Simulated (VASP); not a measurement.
Wanted: the native input for a VASP 6.6.1 run.

| Property | Result |
| --- | --- |
| Task | single point |
| Functional | PBEsol |
| Dispersion | D3(BJ) |
| Potentials or basis | VASP PAW PBE potentials, release 64 (Bi_d) |
| Cutoff | 500 eV |
| k mesh | 16 × 16 × 16 |
| Occupations | gaussian, width 0.1 eV |
| Spin | no spin polarisation |
| Dipole correction | no |
| Further INCAR settings | ALGO = Normal; EDIFF = 1e-06; NBANDS = 14 |

The structure of Bi lies in POSCAR:

```
Bi
1.0
   -1.9238684606      1.9238684606      1.9238684606
    1.9238684606     -1.9238684606      1.9238684606
    1.9238684606      1.9238684606     -1.9238684606
Bi
1
Direct
    0.0000000000      0.0000000000      0.0000000000
```

This isn't the form of Bi at room conditions, which is rhombohedral.

The input as run:

INCAR

```
PREC     = Accurate       # precision mode
ENCUT    = 500            # plane-wave cutoff, eV
EDIFF    = 1E-6           # SCF threshold, eV
ISMEAR   = 0              # smearing method
SIGMA    = 0.1            # smearing width, eV
LREAL    = F              # projectors in reciprocal space
LASPH    = T              # aspherical terms in the spheres
NELM     = 120            # most SCF steps
ALGO     = Normal         # electronic algorithm
ISIF     = 2              # what is computed and relaxed
LWAVE    = F              # write WAVECAR
LCHARG   = T              # write CHGCAR
GGA      = PS             # functional
IVDW     = 12             # dispersion correction
LELF     = T              # ELF
LVHAR    = T            
NBANDS   = 14             # bands
GGA_COMPAT= F
```

KPOINTS

```
regular mesh
0
Gamma
  16 16 16
```

Potentials or basis: VASP PAW PBE potentials, release 64 (Bi_d).

The run is started by

```console
$ cat potpaw_PBE.64/Bi_d/POTCAR > POTCAR
$ mpirun -np 1 vasp_std > vasp.out
```

It gave:

| Quantity | Value |
| --- | --- |
| Pressure | -0.1 GPa |
| Band gap on the k mesh | zero (an odd number of electrons rules out a gap without spin polarisation) |
| Dispersion energy per atom | -0.574 eV |

Caveat: the PAW data sets were made with another functional, which shifts forces and pressure a little; spin-orbit coupling is left out, which moves the levels of the heavy elements.

Wall time 20 s on 1 thread of Intel(R) Xeon(R) Processor (Emerald Rapids) (shared host), peak memory 0.18 GiB.
